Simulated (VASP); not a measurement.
# RaSe (P-6m2) in VASP: a series of runs, part 2 of 2

VASP 6.6.1.

### Step 4. Single point, PBE

This run uses another cell than the first one, of 49.65 Å³/atom.

INCAR

```
SYSTEM = RaSe
PREC     = Accurate       ! precision mode
ENCUT    = 500            ! plane-wave cutoff, eV
EDIFF    = 1E-6           ! SCF threshold, eV
ISMEAR   = 0              ! smearing method
SIGMA    = 0.05           ! smearing width, eV
LREAL    = .FALSE.        ! projectors in reciprocal space
LASPH    = .TRUE.         ! aspherical terms in the spheres
NELM     = 120            ! most SCF steps
ALGO     = Normal         ! electronic algorithm
ISIF     = 2              ! what is computed and relaxed
LWAVE    = .FALSE.        ! write WAVECAR
LCHARG   = .TRUE.         ! write CHGCAR
GGA      = PE             ! functional
LELF     = .TRUE.         ! ELF
LVHAR    = .TRUE.       
NBANDS   = 15             ! bands
GGA_COMPAT= .FALSE.
```

KPOINTS

```
Automatic mesh
0
G
  4 4 4
  0 0 0
```

POSCAR

```
RaSe
1.0
    4.8977953428      0.0000000000      0.0000000000
   -2.4488976714      4.2416151893      0.0000000000
    0.0000000000      0.0000000000      4.7800055976
Ra Se
1 1
Direct
    0.0000000000      0.0000000000      0.0000000000
    0.6666666667      0.3333333333      0.5000000000
```

Potentials or basis: VASP PAW PBE potentials, release 64 (Ra_sv, Se).

Run with:

```
> cat potpaw_PBE.64/Ra_sv/POTCAR potpaw_PBE.64/Se/POTCAR > POTCAR
> mpirun -np 1 vasp_std > vasp.out
```

OUTCAR:

```text
SYSTEM = RaSe
   PREC = Accurate
   ENCUT = 500
   EDIFF = 1E-6
   ISMEAR = 0
   LREAL = .FALSE.
   LASPH = .TRUE.
   NELM = 120
   ISIF = 2
   GGA = PE

 ion  position               nearest neighbor table
   1  0.000  0.000  0.000-
   2  0.667  0.333  0.500-

  LATTYP: Found a hexagonal cell.
 ALAT       =     4.8977953428
 C/A-ratio  =     0.9759504559

  Lattice vectors:

 A1 = (   4.8977953428,   0.0000000000,   0.0000000000)
 A2 = (  -2.4488976714,   4.2416151893,   0.0000000000)
 A3 = (   0.0000000000,   0.0000000000,   4.7800055976)

Analysis of symmetry for initial positions (statically):
=====================================================================
 Subroutine PRICEL returns:
 Original cell was already a primitive cell.

 Routine SETGRP: Setting up the symmetry group for a
 hexagonal supercell.

 Subroutine GETGRP returns: Found 12 space group operations
 (whereof 12 operations were pure point group operations)
 out of a pool of 24 trial point group operations.

The static configuration has the point symmetry D_3h.

Analysis of symmetry for dynamics (positions and initial velocities):
[... 160 lines left out ...]
      5      -9.5057      2.00000
      6       0.8217      2.00000
      7       0.8217      2.00000
      8       0.8945      2.00000
      9       2.1533      0.00000
     10       3.6709      0.00000
     11       5.7436      0.00000
     12       5.7436      0.00000
     13       6.7792      0.00000
     14       6.7792      0.00000
[... 185 lines left out ...]
      2     -10.2618      2.00000
      3     -10.2175      2.00000
      4     -10.1637      2.00000
      5      -9.2839      2.00000
      6      -0.0401      2.00000
      7       0.0228      2.00000
      8       0.7252      2.00000
      9       3.9677      0.00000
     10       5.4627      0.00000
     11       6.1208      0.00000
     12       6.9322      0.00000
     13       7.2171      0.00000
     14       7.7154      0.00000
     15       8.3053      0.00000

------------------------ aborting loop because EDIFF is reached ----------------------------------------

  FORCE on cell =-STRESS in cart. coord.  units (eV):
  Direction    XX          YY          ZZ          XY          YZ          ZX
  --------------------------------------------------------------------------------------
  -------------------------------------------------------------------------------------
  Total       -1.8002548     -1.8002548     -4.6607734     -0.0000000     -0.0000000      0.0000000
  in kB      -29.0458613    -29.0458613    -75.1983422     -0.0000000     -0.0000000      0.0000000
  external PRESSURE =     -44.4300216 kB  Pullay stress =       0.0000000 kB

 VOLUME and BASIS-vectors are now :
 -----------------------------------------------------------------------------
  energy-cutoff  :      500.00
  volume of cell :       99.30
      direct lattice vectors                 reciprocal lattice vectors
     4.897795343  0.000000000  0.000000000     0.204173496  0.117879623  0.000000000
    -2.448897671  4.241615189  0.000000000     0.000000000  0.235759246  0.000000000
     0.000000000  0.000000000  4.780005598     0.000000000  0.000000000  0.209204776

 POSITION                                       TOTAL-FORCE (eV/Angst)
 -----------------------------------------------------------------------------------
      0.00000      0.00000      0.00000        -0.000000      0.000000      0.000000
      2.44890      1.41387      2.39000         0.000000      0.000000      0.000000
 -----------------------------------------------------------------------------------
    total drift:                               -0.000000      0.000000      0.000000

  FREE ENERGIE OF THE ION-ELECTRON SYSTEM (eV)
  ---------------------------------------------------
  free  energy   TOTEN  =        -8.0586871612 eV

  energy  without entropy=       -8.0586871612  energy(sigma->0) =       -8.05868716
```

OSZICAR:

```text
N       E                     dE             d eps       ncg     rms          rms(c)
DAV:   1     0.109150937141E+03    0.10915E+03   -0.55844E+03   360   0.838E+02
DAV:   2     0.293555479079E+01   -0.10622E+03   -0.98738E+02   451   0.173E+02
DAV:   3    -0.846603891634E+01   -0.11402E+02   -0.11309E+02   521   0.618E+01
DAV:   4    -0.876451289109E+01   -0.29847E+00   -0.29818E+00   521   0.128E+01
DAV:   5    -0.877474802813E+01   -0.10235E-01   -0.10235E-01   589   0.167E+00    0.590E+00
DAV:   6    -0.809178740591E+01    0.68296E+00   -0.82896E-01   458   0.414E+00    0.422E+00
DAV:   7    -0.804535313011E+01    0.46434E-01   -0.32090E-01   465   0.279E+00    0.315E+00
DAV:   8    -0.806151527850E+01   -0.16162E-01   -0.72561E-02   428   0.145E+00    0.538E-01
DAV:   9    -0.805753753973E+01    0.39777E-02   -0.89659E-03   500   0.505E-01    0.131E-01
DAV:  10    -0.805861468683E+01   -0.10771E-02   -0.28363E-03   360   0.269E-01    0.194E-01
DAV:  11    -0.805864169656E+01   -0.27010E-04   -0.22031E-04   476   0.794E-02    0.476E-02
DAV:  12    -0.805866093427E+01   -0.19238E-04   -0.13668E-05   445   0.212E-02    0.197E-02
DAV:  13    -0.805868660069E+01   -0.25666E-04   -0.37487E-05   374   0.304E-02    0.965E-03
DAV:  14    -0.805868716122E+01   -0.56053E-06   -0.11702E-06   446   0.680E-03
   1 F= -.80586872E+01 E0= -.80586872E+01  d E =-.705957E-12
```

Run time: 30 s. Hardware: 1 thread of Intel Xeon 8259CL, shared host; peak memory 0.22 GiB.

Results:

* Free energy: -8.0587 eV
* Pressure: -4.4 GPa
* Band gap on the k mesh: 1.26 eV

Stress tensor (GPa, compression positive):
```
-2.90  0.00  0.00
 0.00 -2.90  0.00
 0.00  0.00 -7.52
```

Caveat: the cell stands under tension; spin-orbit coupling is left out, which moves the levels of the heavy elements.

### Step 5. Single point, PBE

This run uses another cell than the first one, of 49.65 Å³/atom.

INCAR

```
SYSTEM = RaSe
  ALGO = Normal
  EDIFF = 1E-6
  ENCUT = 500
  GGA = PE
  GGA_COMPAT = .FALSE.
  ISIF = 2
  ISMEAR = 0
  LASPH = .TRUE.
  LCHARG = .FALSE.
  LREAL = .FALSE.
  LWAVE = .FALSE.
  NBANDS = 15
  NELM = 120
  PREC = Accurate
  SIGMA = 0.05
```

KPOINTS

```
k-points
0
G
  4 4 4
  0 0 0
```

POSCAR

```
RaSe
1.0
    5.0443037848      0.0000000000      0.0000000000
   -2.5221518924      4.3684952220      0.0000000000
    0.0000000000      0.0000000000      4.5063737281
Ra Se
1 1
Direct
    0.0000000000      0.0000000000      0.0000000000
    0.6666666667      0.3333333333      0.5000000000
```

Run with:

```
> cat potpaw_PBE.64/Ra_sv/POTCAR potpaw_PBE.64/Se/POTCAR > POTCAR
> mpirun -np 1 vasp_std > vasp.out
```

Run time: 31 s. Hardware: 1 thread of Intel Xeon 8259CL, shared host; peak memory 0.24 GiB.

Results (log left out):

* Free energy: -8.1422 eV
* Pressure: -4.2 GPa
* Band gap on the k mesh: 1.25 eV

Levels at points of the mesh, in eV from the valence-band top:
```csv
k point,band 6,band 7,band 8,band 9,band 10,band 11
"(0.00, 0.00, 0.00)",-0.53,-0.53,0.00,1.25,2.32,4.80
"(0.50, 0.00, 0.00)",-1.63,-0.39,-0.32,2.34,4.11,4.78
"(0.00, 0.00, 0.50)",-1.96,-0.44,-0.44,3.75,3.75,3.94
"(0.50, 0.00, 0.50)",-1.24,-0.89,-0.80,2.98,3.98,5.90
```

Caveat: the cell stands under tension; spin-orbit coupling is left out, which moves the levels of the heavy elements.

### Step 6. Single point, PBE (37.70 Å³/atom)

This run uses another cell than the first one, of 37.70 Å³/atom.

INCAR

```
ALGO = Normal
EDIFF = 1E-6
ENCUT = 500
GGA = PE
GGA_COMPAT = False
ISIF = 2
ISMEAR = 0
LASPH = True
LCHARG = False
LREAL = False
LWAVE = False
NBANDS = 15
NELM = 120
PREC = Accurate
SIGMA = 0.05
```

KPOINTS

```
k-points
0
Gamma
  6 6 6
```

POSCAR

```
RaSe
1.0
    4.5610738450      0.0000000000      0.0000000000
   -2.2805369225      3.9500058183      0.0000000000
    0.0000000000      0.0000000000      4.1846078308
Ra Se
1 1
Direct
    0.0000000000      0.0000000000      0.0000000000
    0.6666666667      0.3333333333      0.5000000000
```

Potentials or basis: VASP PAW PBE potentials, release 64 (Ra_sv, Se).

Run with:

```
> cat potpaw_PBE.64/Ra_sv/POTCAR potpaw_PBE.64/Se/POTCAR > POTCAR
> mpirun -np 1 vasp_std > vasp.out
```

Wall time 51 s (1 thread of Intel Xeon 8259CL, shared host); peak memory 0.22 GiB.

It converged, with:

* Free energy: -8.4306 eV
* Pressure: 2.0 GPa
* Band gap on the k mesh: 1.73 eV

Stress tensor (GPa, compression positive):
```
1.96 0.00 0.00
0.00 1.96 0.00
0.00 0.00 2.07
```

Levels at points of the mesh, in eV from the valence-band top:
```
           k point  band 6  band 7  band 8  band 9  band 10  band 11
(0.00, 0.00, 0.00)   -0.76   -0.76    0.00    1.73     2.31     5.47
(0.50, 0.00, 0.00)   -2.14   -0.70   -0.40    2.15     5.35     5.69
(0.00, 0.00, 0.50)   -2.66   -0.70   -0.70    3.96     3.96     4.48
(0.50, 0.00, 0.50)   -1.59   -1.24   -1.17    3.42     4.76     7.14
```

Caveat: spin-orbit coupling is left out, which moves the levels of the heavy elements. A k mesh can miss the band edges.

### Step 7. Overview

```tsv
cell	k mesh	gap on the mesh (eV)	pressure (GPa)
a = 4.912, b = 4.912, c = 4.388 Å, angles 90.0, 90.0, 120.0°, 2 atoms	4 × 4 × 4	1.41	-3.2
a = 4.997, b = 4.997, c = 4.464 Å, angles 90.0, 90.0, 120.0°, 2 atoms	4 × 4 × 4	1.31	-3.9
a = 4.898, b = 4.898, c = 4.780 Å, angles 90.0, 90.0, 120.0°, 2 atoms	4 × 4 × 4	1.26	-4.4
a = 5.044, b = 5.044, c = 4.506 Å, angles 90.0, 90.0, 120.0°, 2 atoms	4 × 4 × 4	1.25	-4.2
a = 4.561, b = 4.561, c = 4.185 Å, angles 90.0, 90.0, 120.0°, 2 atoms	6 × 6 × 6	1.73	2.0
```

Alike in all rows: task single point; level PBE; potentials or basis VASP PAW PBE potentials, release 64 (Ra_sv, Se); no spin polarisation; cutoff (eV) 500; smearing gaussian 0.05 eV.

Caveats: spin-orbit coupling is left out, which moves the levels of the heavy elements; the cell stands under tension (at least some runs).

Total energies depend on the potentials used, so only differences within one code and one set of settings carry meaning.
